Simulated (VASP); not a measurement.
## Li7CaNb8O24 (a cell with a defect): single point with PBE

System: Li7CaNb8O24 (a cell with a defect).

```xyz
40
Lattice="2.5950 1.4982 4.6722 -5.1899 2.9964 9.3444 0.0000 -5.9928 9.3444" Properties=species:S:1:pos:R:3 pbc="T T T"
Li    0.0000   -0.0270   10.1568
Li   -0.0468   -0.0075    3.1044
Li    0.0427   -2.9236   14.7923
Li   -0.0250   -2.9544    7.7606
Li   -2.6116    1.4113   14.7969
Li   -2.6290    1.4381    7.7629
Li   -2.5504   -1.5523   19.3650
Nb    0.0789    0.0587   14.0920
Nb    0.0372   -0.0048    7.0307
Nb   -0.0064   -3.1213   18.7405
Nb    0.0943   -3.0783   11.7547
Nb   -2.7164    1.4983   18.7322
Nb   -2.6479    1.5632   11.7352
Nb   -2.6094   -1.5129   23.4016
Nb   -2.6425   -1.5955   16.3389
O    -0.8898   -1.2465    8.4772
O    -0.6974    1.4252    8.4174
O     1.5571   -0.1050    8.4303
O     0.6447   -1.5338    6.1313
O     1.0206    1.3474    6.0974
O    -1.6430    0.1856    6.0816
O    -0.9758   -4.2726   13.0634
O    -0.4391   -1.5421   13.1979
O     1.6175   -3.1425   13.1117
O     0.7116   -4.5414   10.7392
O     1.0619   -1.6645   10.7939
O    -1.5828   -2.7223   10.8602
O    -3.6144    0.4142   13.1471
O    -3.2730    3.0251   13.0422
O    -1.0101    1.2930   13.1464
O    -1.9488   -0.0283   10.8530
O    -1.5397    2.8160   10.8090
O    -4.2283    1.6980   10.7046
O    -3.5978   -2.7750   17.6920
O    -3.2266    0.0092   17.7075
O    -1.1424   -1.8391   17.7962
O    -1.9407   -3.0208   15.3198
O    -1.5610   -0.2213   15.4620
O    -4.2037   -1.3146   15.2881
Ca   -2.5938   -1.5120   12.6758
```

```json
{"Program": "VASP 6.6.1", "Task": "single point", "Functional": "PBE", "Potentials or basis": "VASP PAW PBE potentials, release 64 (Li_sv, Nb_sv, O, Ca_sv)", "Cutoff": "520 eV", "k mesh": "1 × 1 × 1, shifted", "Occupations": "gaussian, width 0.01 eV", "Spin": "collinear spin", "Fixed moment": "1 μB", "Dipole correction": "no", "Further INCAR settings": "LREAL = Auto; ALGO = Normal; EDIFF = 1e-06; NBANDS = 170"}
```

| Item | Value |
| --- | --- |
| Largest force | 0.056 eV/Å |
| Net moment | 1.00 μB per cell |
| Site moments | Li +0.00; Nb +0.05, +0.07, +0.11, +0.15, +0.12, +0.10, +0.16 (each value once); O -0.00, +0.01, +0.00, -0.01 (each value once); Ca +0.00 μB |
| Valence electrons inside the program's atomic spheres | Li 2.06; Nb 10.44, 10.42, 10.43 (each value once); O 5.07, 5.08, 5.06, 5.09 (each value once); Ca 8.26 |

Forces in eV/Å, atoms in the order of the input:
```
Li  -0.003  0.005 -0.008
Li   0.003  0.006 -0.003
Li   0.002 -0.003 -0.004
Li  -0.001 -0.002 -0.005
Li  -0.002  0.003 -0.009
Li   0.000  0.002 -0.001
Li   0.000 -0.005 -0.004
Nb   0.012 -0.005  0.020
Nb   0.010 -0.004  0.019
Nb  -0.004  0.008  0.012
Nb   0.007  0.014  0.027
Nb   0.022  0.024  0.017
Nb  -0.008 -0.014  0.027
Nb  -0.002 -0.006  0.005
Nb  -0.001 -0.003  0.031
O   -0.010  0.009 -0.002
O    0.013  0.006 -0.005
O   -0.011 -0.019 -0.003
O   -0.016  0.001 -0.003
O    0.008 -0.005 -0.017
O    0.000  0.015 -0.007
O   -0.010  0.011 -0.001
O    0.048  0.002  0.003
O   -0.003 -0.018 -0.007
O   -0.011 -0.009 -0.007
O    0.001 -0.020 -0.001
O    0.017 -0.005 -0.022
O   -0.025  0.046 -0.001
O    0.021  0.001 -0.007
O   -0.009 -0.005 -0.006
O   -0.012  0.023 -0.015
O    0.002 -0.012 -0.003
O    0.008  0.013 -0.005
O   -0.013  0.015 -0.003
O    0.002 -0.010 -0.008
O   -0.020 -0.052  0.004
O   -0.013 -0.005 -0.008
O   -0.011 -0.014 -0.020
O    0.010  0.008 -0.002
Ca  -0.003  0.004  0.023
```

Wall time 5.7 min on 1 thread of Intel(R) Xeon(R) 6975P-C (Granite Rapids), with other jobs on the host, peak memory 0.91 GiB.

Caveat: the k points lie up to 1.14 Å⁻¹ apart, too coarse for converged energies, forces and pressures; the total moment is fixed, so each spin has its own Fermi level and the state may be an excited one.
